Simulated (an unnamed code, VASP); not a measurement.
Ge4N: VASP beside the unnamed code

```
Ge N
1.0
     4.37320    0.00000    0.00000
    -2.18660    3.78730    0.00000
     0.00000    0.00000    4.44431
Ge N
4 1
Direct
  0.50000 0.00000 0.50000
  0.00000 0.50000 0.50000
  0.50000 0.50000 0.50000
  0.00000 0.00000 0.00000
  0.00000 0.00000 0.50000
```

Alike in both runs: task relaxation of cell and atoms; functional PBE; k mesh 6 × 6 × 4; occupations gaussian, width 0.1 eV; no spin polarisation.

|  | VASP | unnamed code |
| --- | --- | --- |
| version | VASP 6.6.1 | unnamed code |
| potentials or method | VASP PAW PBE potentials, release 64 (Ge_d, N), cutoff 600 eV | scalar-relativistic, plane waves, PAW |
| valence electrons in the cell | 61 | 61 |

The unnamed code gave:

| Quantity | Value |
| --- | --- |
| gap on the k mesh at the Fermi level, each at its own relaxed structure (eV) | none |
| relaxed volume (Å³/atom) | 20.37 |
| relaxed length of the cell vector where the two differ most in proportion (Å) | 4.093 |

Task: Estimate VASP's values.

Result: gap on the k mesh at the Fermi level, each at its own relaxed structure (eV): none; relaxed volume (Å³/atom): 20.23; relaxed length of the cell vector where the two differ most in proportion (Å): 4.082.

A gap of «none» marks a metal or a gap that the smearing closes.

Noted on VASP's run: the volume moved by over 15 %.

Cost of the runs:

|  | VASP | unnamed code |
| --- | --- | --- |
| wall time | not given | 45 s |
| run on | 1 core | 1 thread |
| processor | Intel Xeon Platinum 8488C (Sapphire Rapids) | Arm Neoverse V2 |
| launch command | `mpirun -np 1 vasp_std > vasp.out` | `dft run input.yaml --threads 1 --pin off --max-ram 2048MiB --backend cpu --events-out ev --progress --plain --runs-dir out` |

Each run was timed once on a shared host, so it is rough. The unnamed code's time covers its whole relaxation, of 11 steps. The unnamed code was a development build. These times show the scale of the cost.
